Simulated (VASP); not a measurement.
Runs of VASP 6.6.1 on Al2O3. The structure is that of space group P-6m2 (No. 187), or close to it. The cells are those of the table. 

```tsv
cell	gap on the mesh (eV)	pressure (GPa)	largest force (eV/Å)
a = 2.764, b = 2.764, c = 8.947 Å, angles 90.0, 90.0, 120.0°, 5 atoms	5.89	(a)	1.24
a = 2.805, b = 2.805, c = 9.081 Å, angles 90.0, 90.0, 120.0°, 5 atoms	5.49	6.4	0.56
a = 2.959, b = 2.959, c = 9.579 Å, angles 90.0, 90.0, 120.0°, 5 atoms	4.09	-15.1	1.26
a = 2.922, b = 2.922, c = 9.460 Å, angles 90.0, 90.0, 120.0°, 5 atoms	(b)	(c)	0.91
```

Alike in all rows: task single point; level LDA; potentials or basis VASP PAW LDA potentials, release 64 (Al, O); no spin polarisation; k mesh 12 × 12 × 2; cutoff (eV) 600; smearing gaussian 0.01 eV.

Estimate the missing entries.

(a) 15.3; (b) 4.41; (c) -11.3.

Caveats: forces of over 1 eV/Å act on the atoms, so gaps and moduli don't describe the material at rest (at least some runs); the stress differs along the axes, from 9 to 18 GPa (at least some runs); the cell stands under pressure (at least some runs); the stress differs along the axes, from -17 to -11 GPa (at least some runs); the cell stands under tension (at least some runs).

A k mesh can miss the band edges.

Time and hardware: 4 timed runs behind this (LDA single point; inputs of 5 atoms) took 35 to 64 s of wall time each, on one MPI rank of various AMD EPYC and Intel Xeon processors. Launch command: `mpirun -np 1 vasp_std > vasp.out`. The hosts were shared with other jobs.
